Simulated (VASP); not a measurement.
# SiTe (Pm-3m) in VASP: vibrations by perturbation theory with PBEsol

Aim: the vibrations by perturbation theory of SiTe with PBEsol.

All numbers are computed with VASP 6.6.1; they aren't measurements. Logs are shortened: lines on timing, memory, paths and dates and some standing lists are left out, and cuts for length are marked.

### Step 1. The cell of the first run

It takes space group Pm-3m (No. 221, cubic). The conventional cell has a = 3.768 Å, b = 3.768 Å, c = 3.768 Å, α = 90.00°, β = 90.00°, γ = 90.00°. Si (site symmetry m-3m) has 8 Te at 3.26 Å and 6 Si at 3.77 Å within 4.3 Å. Te (site symmetry m-3m) has 8 Si at 3.26 Å and 6 Te at 3.77 Å within 4.3 Å.

### Step 2. Vibrations by perturbation theory, PBEsol

Input file INCAR:

```
PREC     = Accurate       # precision mode
ENCUT    = 500            # plane-wave cutoff, eV
EDIFF    = 1E-8           # SCF threshold, eV
ISMEAR   = -1             # smearing method
SIGMA    = 0.05           # smearing width, eV
LREAL    = False          # projectors in reciprocal space
LASPH    = True           # aspherical terms in the spheres
NELM     = 120            # most SCF steps
ALGO     = Normal         # electronic algorithm
ISIF     = 2              # what is computed and relaxed
LWAVE    = False          # write WAVECAR
LCHARG   = False          # write CHGCAR
GGA      = PS             # functional
IBRION   = 8              # ionic algorithm
NSW      = 1              # ionic steps
GGA_COMPAT= False
```

Input file KPOINTS:

```
regular mesh
0
Gamma
  7 7 7
```

Input file POSCAR:

```
SiTe
1.0
    3.7679526000      0.0000000000      0.0000000000
    0.0000000000      3.7679526000      0.0000000000
    0.0000000000      0.0000000000      3.7679526000
Si Te
1 1
Direct
    0.0000000000      0.0000000000      0.0000000000
    0.5000000000      0.5000000000      0.5000000000
```

Potentials or basis: VASP PAW PBE potentials, release 64 (Si, Te).

Command:

```bash
> cat potpaw_PBE.64/Si/POTCAR potpaw_PBE.64/Te/POTCAR > POTCAR
> mpirun -np 1 vasp_std > vasp.out
```

OUTCAR:

```text
PREC = Accurate
   ENCUT = 500
   EDIFF = 1E-8
   ISMEAR = -1
   LREAL = False
   LASPH = True
   NELM = 120
   ISIF = 2
   GGA = PS
   IBRION = 8
   NSW = 1

 ion  position               nearest neighbor table
   1  0.000  0.000  0.000-   2 3.26   2 3.26   2 3.26   2 3.26   2 3.26   2 3.26   2 3.26   2 3.26

   2  0.500  0.500  0.500-   1 3.26   1 3.26   1 3.26   1 3.26   1 3.26   1 3.26   1 3.26   1 3.26

  LATTYP: Found a simple cubic cell.
 ALAT       =     3.7679526000

  Lattice vectors:

 A1 = (   3.7679526000,   0.0000000000,   0.0000000000)
 A2 = (   0.0000000000,   3.7679526000,   0.0000000000)
 A3 = (   0.0000000000,   0.0000000000,   3.7679526000)

Analysis of symmetry for initial positions (statically):
=====================================================================
 Subroutine PRICEL returns:
 Original cell was already a primitive cell.

 Routine SETGRP: Setting up the symmetry group for a
 simple cubic supercell.

 Subroutine GETGRP returns: Found 48 space group operations
 (whereof 48 operations were pure point group operations)
 out of a pool of 48 trial point group operations.

The static configuration has the point symmetry O_h .

Analysis of symmetry for dynamics (positions and initial velocities):
=====================================================================
 Subroutine PRICEL returns:
 Original cell was already a primitive cell.

 Routine SETGRP: Setting up the symmetry group for a
 simple cubic supercell.

 Subroutine GETGRP returns: Found 48 space group operations
 (whereof 48 operations were pure point group operations)
 out of a pool of 48 trial point group operations.

The dynamic configuration has the point symmetry O_h .

 Subroutine INISYM returns: Found 48 space group operations
 (whereof 48 operations are pure point group operations),
 and found     1 'primitive' translations

----------------------------------------------------------------------------------------

                                     Primitive cell

  volume of cell :      53.4954

  direct lattice vectors                    reciprocal lattice vectors
     3.767952600  0.000000000  0.000000000     0.265396120  0.000000000  0.000000000
     0.000000000  3.767952600  0.000000000     0.000000000  0.265396120  0.000000000
     0.000000000  0.000000000  3.767952600     0.000000000  0.000000000  0.265396120

  length of vectors
     3.767952600  3.767952600  3.767952600     0.265396120  0.265396120  0.265396120

  position of ions in fractional coordinates (direct lattice)
     0.000000000  0.000000000  0.000000000
     0.500000000  0.500000000  0.500000000

  ion indices of the primitive-cell ions
   primitive index   ion index
                 1           1
                 2           2

----------------------------------------------------------------------------------------

 KPOINTS: regular mesh

Automatic generation of k-mesh.
 Grid dimensions read from file:
 generate k-points for:    7    7    7

 Generating k-lattice:

  Cartesian coordinates                     Fractional coordinates (reciprocal lattice)
     0.037913731  0.000000000  0.000000000     0.142857143  0.000000000  0.000000000
     0.000000000  0.037913731  0.000000000     0.000000000  0.142857143  0.000000000
     0.000000000  0.000000000  0.037913731     0.000000000  0.000000000  0.142857143

  Length of vectors
     0.037913731  0.037913731  0.037913731

  Shift w.r.t. Gamma in fractional coordinates (k-lattice)
     0.000000000  0.000000000  0.000000000

 Subroutine IBZKPT returns following result:
 ===========================================

 Found     20 irreducible k-points:

 Following reciprocal coordinates:
            Coordinates               Weight
  0.000000  0.000000  0.000000      1.000000
  0.142857  0.000000  0.000000      6.000000
  0.285714  0.000000  0.000000      6.000000
  0.428571  0.000000  0.000000      6.000000
  0.142857  0.142857  0.000000     12.000000
  0.285714  0.142857  0.000000     24.000000
[... 12 lines left out ...]
  0.428571  0.428571  0.285714     24.000000
[... 19 lines left out ...]
   EDIFF  = 0.1E-07   stopping-criterion for ELM
   LREAL  =      F    real-space projection
   EDIFFG = 0.1E-06   stopping-criterion for IOM
   NSW    =      1    number of steps for IOM
   IBRION =      8    ionic relax: 0-MD 1-quasi-New 2-CG
   NFREE  =      0    steps in history (QN), initial steepest desc. (CG)
   ISIF   =      2    stress and relaxation
   ISYM   =      2    0-nonsym 1-usesym 2-fastsym
   POTIM  = 0.5000    time-step for ionic-motion
   TEBEG  =    0.0;   TEEND  =   0.0 temperature during run
   PSTRESS=    0.0 pullay stress
   NELECT =      10.0000    total number of electrons
   NUPDOWN=      -1.0000    fix difference up-down
   EMIN   =  10.00;   EMAX   =-10.00  energy-range for DOS
   EFERMI =   0.00;   METHOD = LEGACY
   ISMEAR =    -1;   SIGMA  =   0.05  broadening in eV -4-tet -1-fermi 0-gaus
   EFERMI_NEDOS =   21; number of points for ismear=-14 and -15
   IALGO  =     38    algorithm
   IMIX   =      4    mixing-type and parameters
     AMIX     =   0.40;   BMIX     =  1.00
     AMIX_MAG =   1.60;   BMIX_MAG =  1.00
  volume/ion in A,a.u.               =      26.75       180.50
  Fermi-wavevector in a.u.,A,eV,Ry     =   0.936058  1.768893 11.921486  0.876204
  Thomas-Fermi vector in A             =   2.063029
   LORBIT       =      0    0 simple, 1 ext, 2 COOP (PROOUT), +10 PAW based schemes
   GGA     = PS    functional components
   LHFCALC =     F    Hartree Fock is set to
   AEXX    =    0.0000 exact exchange contribution
   IVDW    =     0    specifies the selected vdW correction
   LEPSILON=     F    determine dielectric tensor
   LRPA    =     F    only Hartree local field effects (RPA)
 non-spin polarized calculation
  energy-cutoff  :      500.00
  volume of cell :       53.50
 maximum number of plane-waves:      1374
 NGX is ok and might be reduce to    28

--------------------------------------- Ionic step        1  -------------------------------------------

 number of electron      10.0000003 magnetization

 Free energy of the ion-electron system (eV)
  ---------------------------------------------------
  ext. energy  EPLUGINS =         0.00000000
  ---------------------------------------------------
  free energy    TOTEN  =        -8.01932518 eV

  energy without entropy =       -8.01013495  energy(sigma->0) =       -8.01473007

 E-fermi :   5.9622     XC(G=0):  -9.7090

 val. band max:        5.8841423703   @ k =   0.2857   0.1429   0.0000
 cond. band min:       6.0554921299   @ k =   0.2857   0.1429   0.1429
 fundamental gap:      0.1713497596
 Fermi energy:         5.9621650492

 k-point     1 :       0.0000    0.0000    0.0000
  band No.  band energies     occupation
      1      -6.5947      2.00000
      2       0.7634      2.00000
      3       4.2861      2.00000
      4       4.2861      2.00000
      5       4.2861      2.00000
      6       9.3129      0.00000
      7       9.3129      0.00000
      8      10.6905      0.00000
      9      10.6905      0.00000
[... 217 lines left out ...]
 k-point    20 :       0.4286    0.4286    0.4286
  band No.  band energies     occupation
      1      -3.9009      2.00000
      2       0.2762      2.00000
      3       2.6284      2.00000
      4       2.7861      2.00000
      5       2.7861      2.00000
      6       4.8995      2.00000
      7       4.8995      2.00000
      8       5.7102      1.98713
      9      17.3725      0.00000

------------------------ aborting loop because EDIFF is reached ----------------------------------------

  FORCE on cell =-STRESS in cart. coord.  units (eV):
  Direction    XX          YY          ZZ          XY          YZ          ZX
  --------------------------------------------------------------------------------------
  -------------------------------------------------------------------------------------
  Total       -3.1354837     -3.1354837     -3.1354837     -0.0000000     -0.0000000      0.0000000
  in kB      -93.9071895    -93.9071895    -93.9071895     -0.0000000     -0.0000000      0.0000000
  external PRESSURE =     -93.9071895 kB  Pullay stress =       0.0000000 kB

 VOLUME and BASIS-vectors are now :
 -----------------------------------------------------------------------------
  energy-cutoff  :      500.00
  volume of cell :       53.50
      direct lattice vectors                 reciprocal lattice vectors
     3.767952600  0.000000000  0.000000000     0.265396120  0.000000000  0.000000000
     0.000000000  3.767952600  0.000000000     0.000000000  0.265396120  0.000000000
     0.000000000  0.000000000  3.767952600     0.000000000  0.000000000  0.265396120

 POSITION                                       TOTAL-FORCE (eV/Angst)
 -----------------------------------------------------------------------------------
      0.00000      0.00000      0.00000         0.000000      0.000000      0.000000
      1.88398      1.88398      1.88398         0.000000      0.000000      0.000000
 -----------------------------------------------------------------------------------
    total drift:                               -0.000000      0.000000      0.000000

  FREE ENERGIE OF THE ION-ELECTRON SYSTEM (eV)
  ---------------------------------------------------
  free  energy   TOTEN  =        -8.0193251799 eV

  energy  without entropy=       -8.0101349547  energy(sigma->0) =       -8.01473007

[... ionic steps 2 to 3 ...]

--------------------------------------- Ionic step        4  -------------------------------------------

------------------------ aborting loop because EDIFF is reached ----------------------------------------

[... ionic steps 5 to 6 ...]

--------------------------------------- Ionic step        7  -------------------------------------------

 Free energy of the ion-electron system (eV)
  ---------------------------------------------------
  ---------------------------------------------------
  free energy    TOTEN  =        -0.04392017 eV

  energy without entropy =       -0.04392018

------------------------ aborting loop because EDIFF is reached ----------------------------------------

 INTERNAL STRAIN TENSOR  FOR ION    2  DIRECTION 1   (eV/Angst):
 -----------------------------------------------------------------------------
    -0.01699  0.00000 -0.00000
    -0.00000  0.01259 -0.00000
     0.00000 -0.00000  0.01259

 INTERNAL STRAIN TENSOR FOR ION    2 for displacements in x,y,z  (eV/Angst):
          X           Y           Z          XY          YZ          ZX
  --------------------------------------------------------------------------------
  x     0.00000     0.00000     0.00000     0.00000     0.00000     0.00000
  y     0.00000     0.00000     0.00000     0.00000     0.00000     0.00000
  z     0.00000     0.00000     0.00000     0.00000     0.00000     0.00000

 SECOND DERIVATIVES (NOT SYMMETRIZED)
 ------------------------------------
               1X          1Y          1Z          2X          2Y          2Z
  1X     1.829458   -0.000000   -0.000000   -1.829458    0.000000    0.000000
  1Y    -0.000000    1.829458   -0.000000    0.000000   -1.829458    0.000000
  1Z    -0.000000   -0.000000    1.829458    0.000000    0.000000   -1.829458
  2X    -1.830464    0.000000   -0.000000    1.830464   -0.000000    0.000000
  2Y     0.000000   -1.830464   -0.000000   -0.000000    1.830464    0.000000
  2Z    -0.000000   -0.000000   -1.830464    0.000000    0.000000    1.830464

 Eigenvectors and eigenvalues of the dynamical matrix
 ----------------------------------------------------

   1 f  =    0.000466 THz     0.002928 2PiTHz    0.015546 cm-1     0.001928 meV
             X         Y         Z           dx          dy          dz
      0.000000  0.000000  0.000000     0.423927    0.027615    0.000928
      1.883976  1.883976  1.883976     0.903358    0.058845    0.001977
[... 21 lines left out ...]
   6 f/i=    4.407520 THz    27.693268 2PiTHz  147.019056 cm-1    18.228032 meV
             X         Y         Z           dx          dy          dz
      0.000000  0.000000  0.000000    -0.000000    0.905275   -0.000000
      1.883976  1.883976  1.883976    -0.000000   -0.424827    0.000000

--------------------------------------------------------------------------------------------------------

 ELASTIC MODULI CONTR FROM IONIC RELAXATION (kBar)
 Direction    XX          YY          ZZ          XY          YZ          ZX
 --------------------------------------------------------------------------------
 XX           0.0000      0.0000      0.0000      0.0000      0.0000      0.0000
 YY           0.0000      0.0000      0.0000      0.0000      0.0000      0.0000
 ZZ           0.0000      0.0000      0.0000      0.0000      0.0000      0.0000
 XY           0.0000      0.0000      0.0000      0.0000      0.0000      0.0000
 YZ           0.0000      0.0000      0.0000      0.0000      0.0000      0.0000
 ZX           0.0000      0.0000      0.0000      0.0000      0.0000      0.0000
 --------------------------------------------------------------------------------
```

Wall time 60 s (1 thread of Intel Xeon 8481C, shared host); peak memory 0.2 GiB.

Results:

* Highest phonon frequency at Γ, LO-TO splitting left out: 0 cm⁻¹
* Most unstable mode: 147i cm⁻¹

Phonon frequencies in cm⁻¹ (negative: imaginary):
```
              q point           frequencies
(0.000, 0.000, 0.000)  -147 -147 -147 0 0 0
```

Caveat: the cell stands under pressure or tension, which shifts response properties; some modes are imaginary; the PAW data sets were made with another functional, which shifts forces and pressure a little; spin-orbit coupling is left out, which moves the levels of the heavy elements.
